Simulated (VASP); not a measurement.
# SnSe2: single point with PBE

SnSe2:

```
CELL_PARAMETERS angstrom
4.82356 0.00000 0.00000
-2.41178 4.17733 0.00000
0.00000 0.00000 3.81418
ATOMIC_POSITIONS crystal
Sn 0.00000 0.00000 0.00000
Se 0.33333 0.66667 0.50000
Se 0.66667 0.33333 0.50000
```

```json
{"Program": "VASP 6.6.1", "Task": "single point", "Functional": "PBE", "Potentials or basis": "VASP PAW PBE potentials, release 64 (Sn_d, Se)", "Cutoff": "500 eV", "k mesh": "4 × 4 × 4", "Occupations": "fermi-dirac, width 0.01 eV", "Spin": "no spin polarisation", "Dipole correction": "no", "Further INCAR settings": "ALGO = Normal; EDIFF = 1e-06; NBANDS = 20"}
```

```yaml
Pressure: -1.3 GPa
Band_gap_on_the_k_mesh: zero (bands 13 and 14 overlap by 1.02 eV)
```

Stress tensor (GPa, compression positive):
```
-0.76  0.00  0.00
 0.00 -0.76  0.00
 0.00  0.00 -2.27
```

Levels at points of the mesh, in eV from the Fermi level:
```tsv
k point	band 11	band 12	band 13	band 14	band 15	band 16
(0.00, 0.00, 0.00)	-2.59	-2.11	-2.11	0.80	3.91	4.87
(0.50, 0.00, 0.00)	-1.24	-0.62	-0.36	1.49	1.79	2.64
(0.00, 0.00, 0.50)	-1.42	-1.05	-0.50	-0.50	-0.39	1.49
(0.50, 0.00, 0.50)	-4.31	-2.06	0.53	0.56	1.76	1.78
```

It took 21 s on 1 thread of Intel Xeon 8481C, on a shared host, peak memory 0.19 GiB.

Caveat: the k points lie up to 0.41 Å⁻¹ apart, too coarse for converged energies and pressures of a metal; spin-orbit coupling is left out, which moves the levels of the heavy elements.
